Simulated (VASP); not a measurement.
Wanted: the native input for a VASP 6.6.1 run.

```yaml
Task: relaxation of cell and atoms
Functional: PBE
Potentials_or_basis: VASP PAW PBE potentials, release 64 (Zn, S, O)
Cutoff: 600 eV
k_mesh: 10 × 10 × 10
Occupations: gaussian, width 0.02 eV
Spin: no spin polarisation
Dipole_correction: no
Further_INCAR_settings: ALGO = Normal; EDIFF = 1e-07; IBRION = 2; EDIFFG = -0.01; NSW = 100; ISIF = 3
```

The structure of Zn3S2O lies in POSCAR:

```
Zn3S2O
1.0
   -1.8403942449      1.8403942449      7.6096010520
    1.8403942449     -1.8403942449      7.6096010520
    1.8403942449      1.8403942449     -7.6096010520
Zn S O
3 2 1
Direct
    0.5636551591      0.0636551591      0.5000000000
    0.2500000000      0.7500000000      0.5000000000
    0.9363448409      0.4363448409      0.5000000000
    0.8433374454      0.8433374454      0.0000000000
    0.1566625546      0.1566625546      0.0000000000
    0.5000000000      0.5000000000      0.0000000000
```

One way to write it, as run:

INCAR

```
  PREC = Accurate
  ENCUT = 600
  EDIFF = 1E-7
  ISMEAR = 0
  SIGMA = 0.02
  LREAL = False
  LASPH = True
  NELM = 80
  ALGO = Normal
  ISIF = 3
  LWAVE = False
  LCHARG = False
  GGA = PE
  IBRION = 2
  NSW = 100
  EDIFFG = -0.01
```

KPOINTS

```
Automatic mesh
0
Gamma
  10 10 10
```

Potentials or basis: VASP PAW PBE potentials, release 64 (Zn, S, O).

The run is started by

```console
$ cat potpaw_PBE.64/Zn/POTCAR potpaw_PBE.64/S/POTCAR potpaw_PBE.64/O/POTCAR > POTCAR
$ mpirun -np 1 vasp_std > vasp.out
```

It gave:

```json
{
 "Relaxed volume": "17.23 Å³/atom",
 "Relaxed cell": "a = 8.033 Å, b = 8.033 Å, c = 8.033 Å, α = 153.45°, β = 153.45°, γ = 37.89°",
 "Space group after relaxing (to 0.1 Å)": "I-4m2 (No. 119)",
 "Energy gained by relaxing": "0.1 meV/atom",
 "Ionic steps": "6",
 "Pressure after relaxing": "0.0 GPa",
 "Largest force after relaxing": "0.008 eV/Å",
 "Band gap on the k mesh": "1.10 eV"
}
```

Wall time 2.3 h on 1 thread of Oxide Virtual Turin-like Processor, with other jobs on the host, peak memory 0.81 GiB.
